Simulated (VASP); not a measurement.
# Hf31SiO63 (a cell with a defect) in VASP: a series of runs, part 2 of 3

VASP 6.6.1. The steps go on from the part before.

## Step 3: Single point, PBE

INCAR reads:

```
SYSTEM = Hf31SiO63
PREC     = Accurate       ! precision mode
ENCUT    = 520            ! plane-wave cutoff, eV
EDIFF    = 1E-6           ! SCF threshold, eV
ISMEAR   = -1             ! smearing method
SIGMA    = 0.01           ! smearing width, eV
LREAL    = Auto         
LASPH    = .True.         ! aspherical terms in the spheres
NELM     = 120            ! most SCF steps
ALGO     = Normal         ! electronic algorithm
ISIF     = 2              ! what is computed and relaxed
LWAVE    = .False.        ! write WAVECAR
LCHARG   = .False.        ! write CHGCAR
GGA      = PE             ! functional
NELECT   = 690.0        
NBANDS   = 399            ! bands
GGA_COMPAT= .False.
```

KPOINTS reads:

```
Automatic mesh
0
Gamma
  1 1 1
  0 0 0
```

POSCAR reads:

```
Hf31SiO63
1.0
   10.3232443400      0.0000000000     -0.0100672100
    0.0000000000     10.4249879500      0.0000000000
   -1.7858212400      0.0000000000     10.5551946600
Hf O Si
31 63 1
Direct
    0.1379891070      0.2284491849      0.3528921337
    0.3611202232      0.4793337915      0.3982421555
    0.3606500672      0.2726336005      0.1453856409
    0.1403632594      0.0208055876      0.1045262643
    0.1355545360      0.2318415150      0.8555596507
    0.3626884852      0.4808977261      0.8963460709
    0.3572853809      0.2654354147      0.6497404442
    0.1303303515      0.0255371998      0.6026835381
    0.1397384694      0.7298693328      0.3526665207
    0.3642214875      0.9764997378      0.3957845240
    0.3663020980      0.7665704784      0.1496544300
    0.1353087366      0.5193843893      0.1036588350
    0.1334243092      0.7285744632      0.8563756048
    0.3617514262      0.9759840538      0.8970754337
    0.3424596079      0.7817305918      0.6433159057
    0.1371869349      0.5224375343      0.6052634078
    0.6359868474      0.2253902845      0.3484702776
    0.8678824088      0.4855484749      0.3920975679
    0.8647811050      0.2726000273      0.1430824330
    0.6392736830      0.0198070253      0.1076039561
    0.6317317317      0.2248086052      0.8563074455
    0.8544299804      0.4873326496      0.8883024926
    0.8635380074      0.2738083740      0.6443365222
    0.6371224817      0.0224472202      0.6048556423
    0.6467839145      0.7256205989      0.3616539943
    0.8614608072      0.9776807464      0.3976072107
    0.8660520166      0.7724571998      0.1483774367
    0.6381598562      0.5194167155      0.1031738897
    0.6462095534      0.7387511657      0.8667172726
    0.8644970125      0.9828268435      0.8958729211
    0.8558570591      0.7675478416      0.6451471822
    0.2327278795      0.3732230693      0.4896407018
    0.2764887760      0.1209896842      0.2622234416
    0.2774071759      0.1276285408      0.0110599302
    0.2252191506      0.3789676323      0.2396915841
    0.0358490498      0.1654017260      0.1729582408
    0.4672184475      0.4115496364      0.0719675582
    0.4701848251      0.3444014532      0.3242512867
    0.0303788643      0.0876950654      0.4238629390
    0.2226850217      0.3714866644      0.9890300609
    0.2728571032      0.1224787027      0.7634899374
    0.2728189481      0.1277502676      0.5123584832
    0.2218028568      0.3805747325      0.7387061241
    0.0325386965      0.1699220190      0.6743194042
    0.4749076475      0.4033046388      0.5776466651
    0.4636480705      0.3355318027      0.8253050676
    0.0343670357      0.0876578471      0.9235478164
    0.2193617173      0.8741136243      0.4889496145
    0.2791102292      0.6195228264      0.2664180957
    0.2732048396      0.6270319958      0.0135631237
    0.2290708188      0.8771355942      0.2386241263
    0.0373289735      0.6667048474      0.1735829473
    0.4715719398      0.9037941382      0.0720874828
    0.4690960277      0.8297172180      0.3304518392
    0.0442686769      0.5808938129      0.4203429501
    0.2259721185      0.8711945801      0.9879277687
    0.2768264887      0.6250587561      0.7611150840
    0.2830738817      0.6305311845      0.5164457824
    0.2196452586      0.8826077348      0.7379751360
    0.0335249729      0.6651457089      0.6745291520
    0.4668241049      0.9058179295      0.5748611761
    0.4662353828      0.8286509338      0.8132330067
    0.0296958521      0.5857452334      0.9225299265
    0.7145898442      0.3777320433      0.4833163282
    0.7740870657      0.1185698253      0.2609146478
    0.7729312811      0.1286461919      0.0125558330
    0.7255523082      0.3764963584      0.2347938022
    0.5299306397      0.1604414325      0.1756617460
    0.9619694965      0.4175151109      0.0714669292
    0.9682684619      0.3360249448      0.3230692443
    0.5307371952      0.0874360723      0.4252316691
    0.7225380772      0.3735566908      0.9776499889
    0.7733767654      0.1302252824      0.7612723408
    0.7723261648      0.1340132005      0.5099584937
    0.7131840412      0.4014578261      0.7113500997
    0.5286216267      0.1597913598      0.6775976167
    0.9653700357      0.4150301200      0.5710659800
    0.9561675662      0.3382688802      0.8233222806
    0.5327090443      0.0828919903      0.9271037825
    0.7203738724      0.8743000034      0.4919957729
    0.7770486894      0.6201315561      0.2554653703
    0.7763310630      0.6306455251      0.0122393278
    0.7244321062      0.8743993800      0.2430924386
    0.5316874476      0.6489564336      0.1910064830
    0.9678742730      0.9168051844      0.0759385136
    0.9684321979      0.8361460025      0.3265630357
    0.5580385995      0.5821195218      0.4773158671
    0.7282621089      0.8738144393      0.9943832308
    0.7569647225      0.6373775233      0.7605026512
    0.8003204089      0.6393806911      0.4973606042
    0.7207714916      0.8858190575      0.7426601224
    0.9619946170      0.9172969835      0.5779108580
    0.9636837002      0.8353479200      0.8275522042
    0.5326689781      0.5915555039      0.9224943551
    0.6234245481      0.4591204348      0.5735484130
```

Potentials or basis: VASP PAW PBE potentials, release 64 (Hf_pv, O, Si).

On the command line:

```
$ cat potpaw_PBE.64/Hf_pv/POTCAR potpaw_PBE.64/O/POTCAR potpaw_PBE.64/Si/POTCAR > POTCAR
$ mpirun -np 1 vasp_gam > vasp.out
```

OUTCAR:

```text
SYSTEM = Hf31SiO63
   PREC = Accurate
   ENCUT = 520
   EDIFF = 1E-6
   ISMEAR = -1
   LREAL = Auto
   LASPH = .True.
   NELM = 120
   ISIF = 2
   GGA = PE
   NELECT = 690.0

 ion  position               nearest neighbor table
   1  0.138  0.228  0.353-  70 2.06  39 2.06  36 2.14  33 2.17  32 2.21  35 2.26  42 2.27  19 3.33
                             8 3.42   4 3.43   2 3.47   3 3.48  10 3.49   7 3.60
   2  0.361  0.479  0.398-  38 2.04  32 2.09  49 2.11  45 2.22  58 2.25  35 2.27  87 2.33  95 3.03
                             9 3.45   3 3.46   1 3.47  16 3.49   7 3.50  12 3.62
   3  0.361  0.273  0.145-  37 2.05  68 2.08  35 2.16  34 2.16  38 2.19  40 2.26  33 2.28  17 3.31
                             6 3.44  12 3.45   4 3.45   2 3.46   1 3.48   5 3.58
   4  0.140  0.021  0.105-  36 2.06  85 2.06  51 2.17  34 2.17  47 2.17  33 2.26  56 2.27  30 3.33
                             1 3.43   5 3.45   3 3.45  14 3.48  11 3.51  10 3.59
   5  0.136  0.232  0.856-  47 2.03  40 2.13  78 2.14  44 2.15  41 2.18  43 2.27  34 2.30  23 3.33
                             4 3.45   8 3.45   7 3.45   6 3.48  14 3.52   3 3.58
   6  0.363  0.481  0.896-  46 2.06  94 2.08  37 2.13  57 2.17  40 2.20  50 2.27  43 2.29  28 3.32
                             3 3.44   7 3.46   5 3.48  13 3.48  12 3.51  16 3.59
   7  0.357  0.265  0.650-  76 2.06  45 2.11  42 2.13  46 2.14  43 2.18  41 2.20  32 2.26  21 3.32
                             8 3.41   5 3.45   6 3.46  16 3.49   2 3.50   1 3.60
   8  0.130  0.026  0.603-  44 2.03  92 2.05  39 2.12  42 2.17  59 2.17  48 2.28  41 2.30  26 3.28
                            15 3.34   7 3.41   1 3.42   5 3.45  10 3.58  14 3.66  23 3.86
   9  0.140  0.730  0.353-  55 2.04  86 2.07  52 2.13  48 2.16  49 2.17  51 2.25  58 2.34  27 3.30
[... 25 lines left out ...]
  22  0.854  0.487  0.888-  63 2.06  78 2.06  72 2.15  89 2.21  69 2.21  82 2.24  75 2.36  29 3.37
                            12 3.40  23 3.44  28 3.48  19 3.52  21 3.55
  23  0.864  0.274  0.644-  44 2.03  77 2.04  78 2.10  74 2.15  73 2.25  75 2.25  64 2.37  95 3.13
                             5 3.33  22 3.44  24 3.49  18 3.49  21 3.60  17 3.65   8 3.86
  24  0.637  0.022  0.605-  76 2.05  61 2.12  91 2.13  71 2.16  74 2.19  80 2.22  73 2.29  10 3.33
                            21 3.43  17 3.46  31 3.47  23 3.49  26 3.50  30 3.60
  25  0.647  0.726  0.362-  54 2.11  80 2.14  90 2.16  84 2.16  81 2.20  87 2.23  83 2.24  18 3.37
                            11 3.39  26 3.42  31 3.44  28 3.49  27 3.51
  26  0.861  0.978  0.398-  86 2.06  39 2.07  92 2.13  65 2.16  80 2.19  83 2.26  74 2.31   8 3.28
                            25 3.42  27 3.43  31 3.45  17 3.46  24 3.50  20 3.56
  27  0.866  0.772  0.148-  85 2.06  52 2.06  86 2.13  82 2.17  83 2.19  81 2.24  88 2.25   9 3.30
                            26 3.43  20 3.46  29 3.47  30 3.48  25 3.51  28 3.51
  28  0.638  0.519  0.103-  84 2.06  37 2.07  67 2.14  94 2.19  82 2.19  81 2.24  72 2.30   6 3.32
                            29 3.42  19 3.46  22 3.48  25 3.49  27 3.51  18 3.59
  29  0.646  0.739  0.867-  89 2.04  88 2.04  62 2.07  94 2.08  82 2.19  91 2.25  22 3.37  30 3.38
                            28 3.42  27 3.47  31 3.48  15 3.64
  30  0.864  0.983  0.896-  47 2.05  93 2.05  85 2.15  73 2.21  88 2.21  91 2.26  66 2.27   4 3.33
                            29 3.38  21 3.46  27 3.48  31 3.49  20 3.53  24 3.60
  31  0.856  0.768  0.645-  90 2.08  60 2.10  92 2.10  93 2.20  89 2.20  91 2.25  80 2.26  13 3.36
                            25 3.44  26 3.45  24 3.47  29 3.48  30 3.49
  32  0.233  0.373  0.490-   2 2.09   1 2.21   7 2.26  16 2.31
  33  0.276  0.121  0.262-  10 2.17   1 2.17   4 2.26   3 2.28
  34  0.277  0.128  0.011-   3 2.16   4 2.17  14 2.26   5 2.30
  35  0.225  0.379  0.240-  12 2.16   3 2.16   1 2.26   2 2.27
  36  0.036  0.165  0.173-   4 2.06  19 2.07   1 2.14
  37  0.467  0.412  0.072-   3 2.05  28 2.07   6 2.13
  38  0.470  0.344  0.324-   2 2.04  17 2.09   3 2.19
  39  0.030  0.088  0.424-   1 2.06  26 2.07   8 2.12
[... 11 lines left out ...]
   TEBEG  =    0.0;   TEEND  =   0.0 temperature during run
   PSTRESS=    0.0 pullay stress
   NELECT =     690.0000    total number of electrons
   NUPDOWN=      -1.0000    fix difference up-down
   EMIN   =  10.00;   EMAX   =-10.00  energy-range for DOS
   EFERMI =   0.00;   METHOD = LEGACY
   ISMEAR =    -1;   SIGMA  =   0.01  broadening in eV -4-tet -1-fermi 0-gaus
   EFERMI_NEDOS =   21; number of points for ismear=-14 and -15
   IALGO  =     38    algorithm
   IMIX   =      4    mixing-type and parameters
     AMIX     =   0.40;   BMIX     =  1.00
     AMIX_MAG =   1.60;   BMIX_MAG =  1.00
  volume/ion in A,a.u.               =      11.96        80.68
  Fermi-wavevector in a.u.,A,eV,Ry     =   1.386529  2.620161 26.156707  1.922464
  Thomas-Fermi vector in A             =   2.510836
   LORBIT       =      0    0 simple, 1 ext, 2 COOP (PROOUT), +10 PAW based schemes
   GGA     = PE    functional components
   LHFCALC =     F    Hartree Fock is set to
   AEXX    =    0.0000 exact exchange contribution
   IVDW    =     0    specifies the selected vdW correction
   LEPSILON=     F    determine dielectric tensor
   LRPA    =     F    only Hartree local field effects (RPA)
 non-spin polarized calculation
  energy-cutoff  :      520.00
  volume of cell :     1135.76
 maximum number of plane-waves:     15281
 NGX is ok and might be reduce to    80
   NGX = 39   NGY = 39   NGZ = 39

 number of electron     690.0000010 magnetization

 Free energy of the ion-electron system (eV)
  ---------------------------------------------------
  ext. energy  EPLUGINS =         0.00000000
  ---------------------------------------------------
  free energy    TOTEN  =      -968.06468206 eV

  energy without entropy =     -968.06468206  energy(sigma->0) =     -968.06468206

 E-fermi :   3.1896     XC(G=0): -11.1722

 val. band max:        2.8954509823   @ k =   0.0000   0.0000   0.0000
 cond. band min:       6.6946195806   @ k =   0.0000   0.0000   0.0000
 fundamental gap:      3.7991685983
 Fermi energy:         3.1895922700

 k-point     1 :       0.0000    0.0000    0.0000
  band No.  band energies     occupation
      1     -26.9130      2.00000
      2     -26.8824      2.00000
      3     -26.8438      2.00000
      4     -26.8209      2.00000
      5     -26.7940      2.00000
      6     -26.7744      2.00000
[... 349 lines left out ...]
    356       7.5288      0.00000
    357       7.6400      0.00000
 [bands above 357 left out]

------------------------ aborting loop because EDIFF is reached ----------------------------------------

  FORCE on cell =-STRESS in cart. coord.  units (eV):
  Direction    XX          YY          ZZ          XY          YZ          ZX
  --------------------------------------------------------------------------------------
  -------------------------------------------------------------------------------------
  Total      -38.8624749    -44.3540805    -42.8303061      3.4385515      5.0668655     -2.8746290
  in kB      -54.8219756    -62.5687975    -60.4192606      4.8506481      7.1476554     -4.0551417
  external PRESSURE =     -59.2700113 kB  Pullay stress =       0.0000000 kB

 VOLUME and BASIS-vectors are now :
 -----------------------------------------------------------------------------
  energy-cutoff  :      520.00
  volume of cell :     1135.76
      direct lattice vectors                 reciprocal lattice vectors
    10.323244340  0.000000000 -0.010067210     0.096884757  0.000000000  0.016391821
     0.000000000 10.424987950  0.000000000     0.000000000  0.095923372  0.000000000
    -1.785821240  0.000000000 10.555194660     0.000092406  0.000000000  0.094755715

 POSITION                                       TOTAL-FORCE (eV/Angst)
 -----------------------------------------------------------------------------------
      0.79429      2.38158      3.72346        -0.080688     -0.039141     -0.076405
      3.01674      4.99705      4.19989        -0.070202     -0.092056      0.003828
      3.46345      2.84220      1.53094         0.057788      0.015264      0.031560
      1.26234      0.21690      1.10188        -0.058078      0.024310     -0.058153
     -0.12851      2.41695      9.02923        -0.057007     -0.023048     -0.059903
      2.14341      5.01335      9.45746         0.062678     -0.026250      0.063003
[... 87 lines left out ...]
      3.85146      6.16696      9.73175         0.019102     -0.011171      0.033993
      5.41151      4.78633      6.04764        -0.020197     -0.100981     -0.108345
 -----------------------------------------------------------------------------------
    total drift:                               -0.003332      0.015242     -0.007712

  FREE ENERGIE OF THE ION-ELECTRON SYSTEM (eV)
  ---------------------------------------------------
  free  energy   TOTEN  =      -968.0646820606 eV

  energy  without entropy=     -968.0646820606  energy(sigma->0) =     -968.06468206
```

Run time: 16 min. Hardware: 1 thread of Intel Xeon Platinum 8259CL at 2.50GHz (Skylake/Cascade Lake), shared host; peak memory 1 GiB.

Results:

| Property | Result |
| --- | --- |
| Free energy | -968.0647 eV |
| Largest force | 0.363 eV/Å |

Forces on the atoms (eV/Å):
```
Hf  -0.081 -0.039 -0.076
Hf  -0.070 -0.092  0.004
Hf   0.058  0.015  0.032
Hf  -0.058  0.024 -0.058
Hf  -0.057 -0.023 -0.060
Hf   0.063 -0.026  0.063
Hf   0.053 -0.011  0.062
Hf  -0.068  0.001 -0.062
Hf  -0.064 -0.018 -0.075
Hf   0.053 -0.019  0.048
Hf   0.048  0.006  0.077
Hf  -0.062  0.032 -0.075
Hf  -0.066 -0.006 -0.057
Hf   0.036  0.003  0.065
Hf  -0.060  0.084  0.023
Hf  -0.067  0.015 -0.056
Hf  -0.057 -0.051 -0.086
Hf   0.092  0.021  0.052
Hf   0.076  0.038  0.045
Hf  -0.035  0.014 -0.060
Hf  -0.094 -0.055 -0.016
Hf   0.065  0.025  0.073
Hf   0.092  0.008  0.071
Hf  -0.056 -0.001 -0.049
Hf   0.005  0.030 -0.023
Hf   0.056 -0.029  0.066
Hf   0.062  0.022  0.078
Hf  -0.049  0.006 -0.016
Hf   0.044  0.010  0.094
Hf   0.069 -0.019  0.072
Hf   0.062  0.005  0.052
O    0.017 -0.008 -0.014
O   -0.054 -0.002  0.011
O   -0.050  0.002  0.021
O    0.046 -0.003 -0.010
O    0.018  0.007  0.041
O   -0.019  0.013 -0.054
O   -0.022 -0.013 -0.042
O    0.013 -0.015  0.052
O    0.034  0.000 -0.006
O   -0.046  0.020 -0.003
O   -0.053  0.005  0.026
O    0.036  0.001 -0.014
O    0.002  0.011  0.032
O   -0.220 -0.165 -0.112
O   -0.018 -0.003 -0.061
O    0.001  0.022  0.036
O    0.064 -0.037  0.023
O   -0.041  0.001  0.018
O   -0.029  0.002  0.013
O    0.053 -0.001  0.007
O    0.006  0.006  0.052
O   -0.018  0.006 -0.024
O   -0.013 -0.010 -0.042
O   -0.004  0.016  0.051
O    0.050  0.015 -0.020
O   -0.034 -0.001 -0.001
O   -0.032 -0.005  0.007
O    0.081 -0.006 -0.023
O    0.020 -0.003  0.047
O   -0.035  0.015 -0.041
O   -0.016 -0.002 -0.036
O    0.016  0.024  0.037
O    0.105 -0.157 -0.153
O   -0.071 -0.020  0.014
O   -0.047  0.013  0.006
O    0.048 -0.004 -0.067
O    0.027  0.007  0.038
O   -0.001  0.003 -0.008
O   -0.015 -0.003 -0.038
O    0.018 -0.017  0.028
O    0.045  0.018 -0.059
O   -0.049  0.037  0.005
O   -0.041 -0.013  0.017
O    0.107  0.027 -0.002
O    0.009  0.000  0.039
O   -0.025  0.007 -0.038
O   -0.041  0.030 -0.075
O    0.004  0.001  0.032
O    0.043 -0.024  0.009
O   -0.046 -0.007  0.050
O   -0.077  0.022  0.046
O    0.043  0.001  0.007
O    0.034  0.024  0.015
O   -0.003  0.003 -0.032
O   -0.012 -0.013 -0.032
O   -0.027  0.049 -0.110
O    0.031  0.005  0.006
O    0.183  0.154  0.274
O   -0.030  0.014 -0.011
O    0.034  0.044  0.005
O   -0.006  0.007 -0.044
O    0.021  0.042 -0.026
O    0.019 -0.011  0.034
Si  -0.020 -0.101 -0.108
```

Levels at points of the mesh, in eV from the Fermi level:
| k point | band 342 | band 343 | band 344 | band 345 | band 346 | band 347 | band 348 | band 349 |
| --- | --- | --- | --- | --- | --- | --- | --- | --- |
| (0.00, 0.00, 0.00) | -0.59 | -0.54 | -0.46 | -0.29 | 3.51 | 3.76 | 3.95 | 4.04 |

Caveat: the k points lie up to 0.62 Å⁻¹ apart; the cell carries a net charge on a neutralising background, which shifts energy and pressure; the cell is charged against a uniform background, so pressure and absolute levels hang on convention; spin-orbit coupling is left out, which moves the levels of the heavy elements.

(Part 2 of 3 ends here.)
